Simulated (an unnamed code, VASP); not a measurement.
One calculation of MgO, two programs

```
Mg O
1.0
     3.29900    0.00000    0.00000
    -1.64950    2.85702    0.00000
     0.00000    0.00000   28.00000
Mg O
1 1
Cartesian
  0.0000 1.9047 14.0000
  1.6495 0.9523 14.0000
```

Alike in both runs: task single point; functional PBE; dispersion D3(BJ); k mesh 9 × 9 × 1; occupations gaussian, width 0.02 eV; no spin polarisation.

|  | VASP | unnamed code |
| --- | --- | --- |
| version | VASP 6.6.1 | unnamed code |
| potentials or method | VASP PAW PBE potentials, release 64 (Mg, O) | scalar-relativistic, plane waves, PAW |
| plane-wave cutoff (eV) | 520 | 420 |
| valence electrons in the cell | 8 | 16 |

The unnamed code gave:

```
gap on the k mesh at the Fermi level (eV) : 3.38
least direct gap on the mesh (eV)         : 3.71
```

Task: What did VASP give for the same quantities?

Result: gap on the k mesh at the Fermi level (eV): 3.37; least direct gap on the mesh (eV): 3.70.

VASP's potentials hold 8 valence electrons a cell and the unnamed code's 16, so a difference there can come from the potentials and not from the codes. The unnamed code's warnings: xc potential rough in thin density.

Cost of the runs:

|  | VASP | unnamed code |
| --- | --- | --- |
| wall time | not given | 8 s |
| run on | 1 core | 1 thread |
| processor | Intel Xeon 8259CL | Arm Neoverse N1 |
| launch command | `mpirun -np 1 vasp_std > vasp.out` | `dft run input.yaml --threads 1 --pin off --max-ram 3072MiB --backend cpu --events-out ev --progress --plain --runs-dir out` |

Each time is that of a single run on a host shared with other jobs, which can slow it. A run may also have computed things that aren't shown. The unnamed code was a development build. These times show the scale of the cost.
